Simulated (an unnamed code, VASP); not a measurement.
Two plane-wave programs on SnO2

```
Sn O
1.0
     4.90757    0.00000    0.00000
     0.00000    4.90759    0.00000
     0.00000    0.00000    3.13348
Sn O
2 4
Direct
  0.50000 0.50000 0.50000
  0.00000 0.00000 0.00000
  0.31390 0.31395 0.00000
  0.81390 0.18605 0.50000
  0.18610 0.81395 0.50000
  0.68610 0.68605 0.00000
```

Alike in both runs: task single point; functional PBE; k mesh 6 × 6 × 8; occupations gaussian, width 0.05 eV; no spin polarisation.

```csv
,VASP,unnamed code
version,VASP 6.6.1,unnamed code
potentials or method,"VASP PAW PBE potentials, release 64 (Sn_d, O)","scalar-relativistic, plane waves, PAW"
plane-wave cutoff (eV),520,520
valence electrons in the cell,52,52
```

```csv
,VASP,unnamed code,unnamed code less VASP
gap on the k mesh at the Fermi level (eV),1.11,1.12,+0.014
least direct gap on the mesh (eV),1.11,1.12,+0.014
pressure (GPa),6.0,5.3,-0.65
"traceless stress, the component that is largest in VASP (GPa)",8.34,7.91,-0.425
rms of the force components (eV/Å),0.566,0.542,-0.0246
```

Atom by atom the forces differ by 0.025 eV/Å (rms over components). With one functional, cell and mesh, what is left measures potentials, basis and numerics.

Time and hardware:

- unnamed code: 2.7 s of wall time on 2 threads of an AMD EPYC 9R45 (Zen 5), started by `dft run input.yaml --threads 2 --pin off --max-ram 4096MiB --backend cpu --events-out ev --progress --plain --runs-dir out`.

Each time is that of a single run on a host shared with other jobs, which can slow it. A time includes anything else that the run computed. The unnamed code was a development build. These times show the scale of the cost.
